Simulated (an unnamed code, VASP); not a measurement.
Au: VASP beside the unnamed code

Contents of INCAR:

```
PREC = Accurate ; ENCUT = 520
EDIFF = 1E-7 ; ISMEAR = 1
SIGMA = 0.3 ; LREAL = False
LASPH = True ; NELM = 100
ALGO = Normal ; ISIF = 2
LWAVE = False ; LCHARG = False
GGA = CA ; NBANDS = 12
```

KPOINTS

```
regular mesh
0
Gamma
  13 13 13
```

Contents of POSCAR:

```
Au
1.0
    0.0000000000      2.0229622709      2.0229622709
    2.0229622709      0.0000000000      2.0229622709
    2.0229622709      2.0229622709      0.0000000000
Au
1
Direct
    0.0000000000      0.0000000000      0.0000000000
```

Input for the unnamed code:

```yaml
crystal:
  lattice:
    - [0.0, 2.0229622709, 2.0229622709]
    - [2.0229622709, 0.0, 2.0229622709]
    - [2.0229622709, 2.0229622709, 0.0]
  atoms:
    - { symbol: Au, position: [0.0, 0.0, 0.0] }
hamiltonian:
  xc: lda
  pseudopotentials:
    kind: paw
    paw:
      Au: "pseudopotentials/Au.paw"
basis:
  ecutwfc: 420
  fft_grid_basis: typed
kpoints:
  mp_grid: { grid: [13, 13, 13], shift: [0, 0, 0] }
magnetization:
  spin_polarized: false
scf:
  occupations: { method: cold, width: 0.3 }
  lower_state_search: "off"
output:
  stress: true
```

Alike in both runs: task single point; functional LDA; k mesh 13 × 13 × 13; no spin polarisation.

```csv
,VASP,unnamed code
version,VASP 6.6.1,unnamed code
potentials or method,"VASP PAW LDA potentials, release 64 (Au), cutoff 520 eV","plane waves (420 eV) with PAW, scalar-relativistic"
occupations,"methfessel-paxton of order 1, width 0.3 eV","cold, width 0.3 eV"
valence electrons in the cell,11,19
```

The unnamed code gave:

```
pressure (GPa) : 0.0
```

Q: Which values does VASP return?

A: Pressure (GPa): 0.4.

LDA's correlation is that of Perdew and Zunger in VASP and of Perdew and Wang (1992) in the unnamed code. VASP's potentials hold 11 valence electrons a cell and the unnamed code's 19, so a difference there can come from the potentials and not from the codes.

Spin-orbit coupling is off throughout.

Run times:

|  | VASP | unnamed code |
| --- | --- | --- |
| wall time | not given | 0.72 s |
| run on | 1 core | 2 threads |
| processor | Intel Xeon 8259CL | Arm Neoverse V1 |
| launch command | `mpirun -np 1 vasp_std > vasp.out` | `dft run input.yaml --threads 2 --pin off --max-ram 5120MiB --backend cpu --events-out ev --progress --plain --runs-dir out` |

Each time is that of a single run on a shared host, so it is rough. A run may also have computed things that aren't shown. The unnamed code was a development build.
